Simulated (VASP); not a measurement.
Crystal: AgPt3.

```
Ag Pt
1.0
     4.26000    0.00000    0.00000
     0.00000    4.26000    0.00000
     0.00000    0.00000    4.26000
Ag Pt
1 3
Direct
  0.00000 0.00000 0.00000
  0.50000 0.00000 0.00000
  0.00000 0.00000 0.50000
  0.00000 0.50000 0.00000
```

* Program: VASP 6.6.1
* Task: relaxation of cell and atoms
* Functional: LDA
* Potentials or basis: VASP PAW LDA potentials, release 64 (Ag, Pt)
* Cutoff: 500 eV
* k mesh: 4 × 4 × 4
* Occupations: methfessel-paxton, width 0.1 eV
* Spin: no spin polarisation

At the start: pressure 76.6 GPa; volume 19.33 Å³/atom.

How do energy, volume and symmetry change on relaxing?

Over 7 steps the energy falls by 1454.5 meV/atom and the volume is 28.04 Å³/atom (+45.1 %); space group Pm-3m (No. 221, to 0.1 Å) before and after.

The path:
```csv
step,energy change (eV),largest force (eV/Å),pressure (GPa),volume (Å³)
1,0.0000,0.0000,76.59,77.31
2,1.1138,0.0000,-8.39,233.60
3,-1.7176,0.0000,-10.25,183.88
4,-3.8514,0.0000,-11.10,152.45
5,-5.8128,0.0000,1.13,110.67
6,-5.8152,0.0000,-0.80,113.26
7,-5.8180,0.0000,-0.02,112.16
```

Final structure:
```
Ag Pt
1.0
     4.82261    0.00000    0.00000
     0.00000    4.82261    0.00000
     0.00000    0.00000    4.82261
Ag Pt
1 3
Direct
  0.00000 0.00000 0.00000
  0.50000 0.00000 0.00000
  0.00000 0.00000 0.50000
  0.00000 0.50000 0.00000
```

Caveat: the k points lie up to 0.33 Å⁻¹ apart in the final cell, too coarse for converged energies and pressures of a metal; the volume moved by over 15 % at a fixed basis, so the end points are rough.

The LDA cell relaxation behind this (4 atoms in its input) took 80 s of wall time on one MPI rank of Intel Xeon 8481C. Command: `mpirun -np 1 vasp_std > vasp.out`. The host was shared with other jobs.
